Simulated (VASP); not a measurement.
# HgTe (Fm-3m) in VASP: notebook, part 2 of 3

VASP 6.6.1.

## 3. Relaxation of cell and atoms, LDA

Input file INCAR:

```
ALGO = Normal
EDIFF = 1E-6
EDIFFG = -0.01
ENCUT = 600
IBRION = 2
ISIF = 3
ISMEAR = -1
LASPH = T
LCHARG = F
LREAL = F
LWAVE = F
NELM = 100
NSW = 80
PREC = Accurate
SIGMA = 0.1
```

Input file KPOINTS:

```
k-points
0
Gamma
  9 9 9
```

Input file POSCAR:

```
HgTe
1.0
    0.0000000000      3.1800000000      3.1800000000
    3.1800000000      0.0000000000      3.1800000000
    3.1800000000      3.1800000000      0.0000000000
Hg Te
1 1
Direct
    0.0000000000      0.0000000000      0.0000000000
    0.5000000000      0.5000000000      0.5000000000
```

Potentials or basis: VASP PAW LDA potentials, release 64 (Hg, Te).

The run is started by

```sh
$ cat potpaw_LDA.64/Hg/POTCAR potpaw_LDA.64/Te/POTCAR > POTCAR
$ mpirun -np 1 vasp_std > vasp.out
```

OUTCAR:

```text
EDIFF = 1E-6
   EDIFFG = -0.01
   ENCUT = 600
   IBRION = 2
   ISIF = 3
   ISMEAR = -1
   LASPH = T
   LREAL = F
   NELM = 100
   NSW = 80
   PREC = Accurate

 ion  position               nearest neighbor table
   1  0.000  0.000  0.000-   2 3.18   2 3.18   2 3.18   2 3.18   2 3.18   2 3.18
   2  0.500  0.500  0.500-   1 3.18   1 3.18   1 3.18   1 3.18   1 3.18   1 3.18

  LATTYP: Found a face centered cubic cell.
 ALAT       =     6.3600000000

  Lattice vectors:

 A1 = (   0.0000000000,   3.1800000000,   3.1800000000)
 A2 = (   3.1800000000,   0.0000000000,   3.1800000000)
 A3 = (   3.1800000000,   3.1800000000,   0.0000000000)

Analysis of symmetry for initial positions (statically):
=====================================================================
 Subroutine PRICEL returns:
 Original cell was already a primitive cell.

 Routine SETGRP: Setting up the symmetry group for a
 face centered cubic supercell.

 Subroutine GETGRP returns: Found 48 space group operations
 (whereof 48 operations were pure point group operations)
 out of a pool of 48 trial point group operations.

The static configuration has the point symmetry O_h .

Analysis of symmetry for dynamics (positions and initial velocities):
=====================================================================
 Subroutine PRICEL returns:
 Original cell was already a primitive cell.

 Routine SETGRP: Setting up the symmetry group for a
 face centered cubic supercell.

 Subroutine GETGRP returns: Found 48 space group operations
 (whereof 48 operations were pure point group operations)
 out of a pool of 48 trial point group operations.

The dynamic configuration has the point symmetry O_h .

 Subroutine INISYM returns: Found 48 space group operations
 (whereof 48 operations are pure point group operations),
 and found     1 'primitive' translations

----------------------------------------------------------------------------------------

                                     Primitive cell

  volume of cell :      64.3149

[... 80 lines left out ...]
   ISTART =      0    job   : 0-new  1-cont  2-samecut
   ICHARG =      2    charge: 1-file 2-atom 10-const
   ISPIN  =      1    spin polarized calculation?
   LNONCOLLINEAR =      F non collinear calculations
   LSORBIT =      F    spin-orbit coupling
   LASPH  =      T    aspherical Exc in radial PAW
   ENCUT  =  600.0 eV  44.10 Ry    6.64 a.u.   8.98  8.98  8.98*2*pi/ulx,y,z
   NELM   =    100;   NELMIN=  2; NELMDL= -5     # of ELM steps
   EDIFF  = 0.1E-05   stopping-criterion for ELM
   LREAL  =      F    real-space projection
   EDIFFG = -.1E-01   stopping-criterion for IOM
   NSW    =     80    number of steps for IOM
   IBRION =      2    ionic relax: 0-MD 1-quasi-New 2-CG
   NFREE  =      1    steps in history (QN), initial steepest desc. (CG)
   ISIF   =      3    stress and relaxation
   ISYM   =      2    0-nonsym 1-usesym 2-fastsym
   POTIM  = 0.5000    time-step for ionic-motion
   TEBEG  =    0.0;   TEEND  =   0.0 temperature during run
   PSTRESS=    0.0 pullay stress
   NELECT =      18.0000    total number of electrons
   NUPDOWN=      -1.0000    fix difference up-down
   EMIN   =  10.00;   EMAX   =-10.00  energy-range for DOS
   EFERMI =   0.00;   METHOD = LEGACY
   ISMEAR =    -1;   SIGMA  =   0.10  broadening in eV -4-tet -1-fermi 0-gaus
   EFERMI_NEDOS =   21; number of points for ismear=-14 and -15
   IALGO  =     38    algorithm
   IMIX   =      4    mixing-type and parameters
     AMIX     =   0.40;   BMIX     =  1.00
     AMIX_MAG =   1.60;   BMIX_MAG =  1.00
  volume/ion in A,a.u.               =      32.16       217.01
  Fermi-wavevector in a.u.,A,eV,Ry     =   1.070850  2.023613 15.602062  1.146719
  Thomas-Fermi vector in A             =   2.206572
   LORBIT       =      0    0 simple, 1 ext, 2 COOP (PROOUT), +10 PAW based schemes
   GGA     = CA    functional components
   LHFCALC =     F    Hartree Fock is set to
   AEXX    =    0.0000 exact exchange contribution
   IVDW    =     0    specifies the selected vdW correction
   LEPSILON=     F    determine dielectric tensor
   LRPA    =     F    only Hartree local field effects (RPA)
 conjugate gradient relaxation of ions
 non-spin polarized calculation
  energy-cutoff  :      600.00
  volume of cell :       64.31
 maximum number of plane-waves:      2168
   NGX = 17   NGY = 17   NGZ = 17

--------------------------------------- Ionic step        1  -------------------------------------------

 number of electron      17.9999998 magnetization

 Free energy of the ion-electron system (eV)
  ---------------------------------------------------
  ext. energy  EPLUGINS =         0.00000000
  ---------------------------------------------------
  free energy    TOTEN  =        -4.60801048 eV

  energy without entropy =       -4.56989105  energy(sigma->0) =       -4.58895077

 E-fermi :   2.8782     XC(G=0):  -9.5736

 val. band max:        2.8742285979   @ k =  -0.4444   0.1111   0.0000
 cond. band min:       2.9960444961   @ k =  -0.2222   0.1111   0.0000
 fundamental gap:      0.1218158982
 Fermi energy:         2.8781967386
[... 848 lines left out ...]
--------------------------------------- Ionic step        3  -------------------------------------------

 number of electron      18.0000001 magnetization

 Free energy of the ion-electron system (eV)
  ---------------------------------------------------
  ext. energy  EPLUGINS =         0.00000000
  ---------------------------------------------------
  free energy    TOTEN  =        -4.94153238 eV

  energy without entropy =       -4.91607032  energy(sigma->0) =       -4.92880135

 E-fermi :   5.0493     XC(G=0): -10.4709

 val. band max:        5.0469575833   @ k =   0.3333   0.0000   0.0000
 cond. band min:       5.0870298872   @ k =  -0.4444   0.1111   0.0000
 fundamental gap:      0.0400723039
 Fermi energy:         5.0492849106
[... 413 lines left out ...]
  FREE ENERGIE OF THE ION-ELECTRON SYSTEM (eV)
  ---------------------------------------------------
  free  energy   TOTEN  =        -4.9415323752 eV

  energy  without entropy=       -4.9160703245  energy(sigma->0) =       -4.92880135

 reached required accuracy - stopping structural energy minimisation
```

OSZICAR:

```text
N       E                     dE             d eps       ncg     rms          rms(c)
DAV:   1     0.112366560344E+03    0.11237E+03   -0.86846E+03   910   0.134E+03
DAV:   2    -0.101602227274E+00   -0.11247E+03   -0.10599E+03   990   0.275E+02
DAV:   3    -0.476092952336E+01   -0.46593E+01   -0.46283E+01  1120   0.582E+01
DAV:   4    -0.480323687799E+01   -0.42307E-01   -0.42299E-01  1168   0.512E+00
[... 24 lines left out ...]
DAV:   4    -0.494173668312E+01    0.27766E-02   -0.50298E-03   930   0.510E-01    0.227E-01
DAV:   5    -0.494155966993E+01    0.17701E-03   -0.50959E-04   965   0.283E-01    0.178E-01
DAV:   6    -0.494154593022E+01    0.13740E-04   -0.95291E-05   930   0.833E-02    0.748E-02
DAV:   7    -0.494153178787E+01    0.14142E-04   -0.45713E-05  1075   0.934E-02    0.110E-02
DAV:   8    -0.494153237522E+01   -0.58735E-06   -0.54399E-06   894   0.204E-02
   3 F= -.49415324E+01 E0= -.49288013E+01  d E =-.333522E+00
```

Run time: 27 s. Hardware: 1 thread of Intel Xeon 6975P-C (Granite Rapids), shared host; peak memory 0.2 GiB.

What came out:

```
Free energy                           : -4.9415 eV
Relaxed volume                        : 26.44 Å³/atom
Relaxed cell                          : a = 4.213 Å, b = 4.213 Å, c = 4.213 Å, α = 60.00°, β = 60.00°, γ = 60.00°
Space group after relaxing (to 0.1 Å) : Fm-3m (No. 225)
Energy gained by relaxing             : 166.8 meV/atom
Ionic steps                           : 3
Pressure after relaxing               : 0.0 GPa
Band gap on the k mesh                : zero (bands 9 and 10 overlap by 2.84 eV)
```

Step by step:
| step | energy change (eV) | largest force (eV/Å) | pressure (GPa) | volume (Å³) |
| --- | --- | --- | --- | --- |
| 1 | 0.0000 | 0.0000 | -7.58 | 64.31 |
| 2 | -0.3212 | 0.0000 | 2.38 | 51.17 |
| 3 | -0.3335 | 0.0000 | -0.01 | 52.89 |

Final structure:
```
Hg Te
1.0
     0.00000    2.97925    2.97925
     2.97925    0.00000    2.97925
     2.97925    2.97925    0.00000
Hg Te
1 1
Direct
  0.00000 0.00000 0.00000
  0.50000 0.50000 0.50000
```

Caveat: the volume moved by over 15 % at a fixed basis, so the end points are rough; spin-orbit coupling is left out, which moves the levels of the heavy elements. LDA usually gives volumes a few per cent too small.

[end of part 2 of 3]

The gap in the log of VASP goes by the Fermi energy; the results here count the filled bands.